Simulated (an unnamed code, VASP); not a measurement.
TaN: VASP beside the unnamed code

The input INCAR:

```
SYSTEM = TaN
PREC = Accurate
ENCUT = 1330
EDIFF = 1E-6
ISMEAR = 0
SIGMA = 0.15
LREAL = .FALSE.
LASPH = .TRUE.
NELM = 120
ALGO = Normal
ISIF = 2
LWAVE = .FALSE.
LCHARG = .TRUE.
LELF = .TRUE.
LVHAR = .TRUE.
NBANDS = 16
GGA_COMPAT = .FALSE.
```

The input KPOINTS:

```
Automatic mesh
0
G
  18 18 18
  0 0 0
```

POSCAR

```
TaN
1.0
    0.0000000000      2.1790000000      2.1790000000
    2.1790000000      0.0000000000      2.1790000000
    2.1790000000      2.1790000000      0.0000000000
Ta N
1 1
Direct
    0.5000000000      0.5000000000      0.5000000000
    0.0000000000      0.0000000000      0.0000000000
```

Input for the unnamed code:

```yaml
crystal:
  lattice:
    - [0.0, 2.179, 2.179]
    - [2.179, 0.0, 2.179]
    - [2.179, 2.179, 0.0]
  atoms:
    - { symbol: Ta, position: [0.5, 0.5, 0.5] }
    - { symbol: "N", position: [0.0, 0.0, 0.0] }
basis:
  ecutwfc: 420
kpoints:
  mp_grid: { grid: [18, 18, 18] }
hamiltonian:
  xc: lda
scf:
  occupations: { method: gaussian, width: 0.15 }
output:
  forces: true
  stress: true
  eigenvalues: true
```

Alike in both runs: task single point; functional LDA; k mesh 18 × 18 × 18; occupations gaussian, width 0.15 eV; no spin polarisation.

|  | VASP | unnamed code |
| --- | --- | --- |
| version | VASP 6.6.1 | unnamed code |
| potentials or method | VASP PAW LDA potentials, release 64 (Ta_sv_GW, N_h) | scalar-relativistic, plane waves, PAW |
| plane-wave cutoff (eV) | 1330 | 420 |
| valence electrons in the cell | 18 | 18 |

VASP gave:

- gap on the k mesh at the Fermi level (eV): none
- pressure (GPa): -1.3

Question: Estimate the unnamed code's values.

Answer: gap on the k mesh at the Fermi level (eV): none; pressure (GPa): -2.5.

LDA's correlation is that of Perdew and Zunger in VASP and of Perdew and Wang (1992) in the unnamed code. A gap of «none» marks a metal or a gap that the smearing closes.

Neither program's run includes spin-orbit coupling.
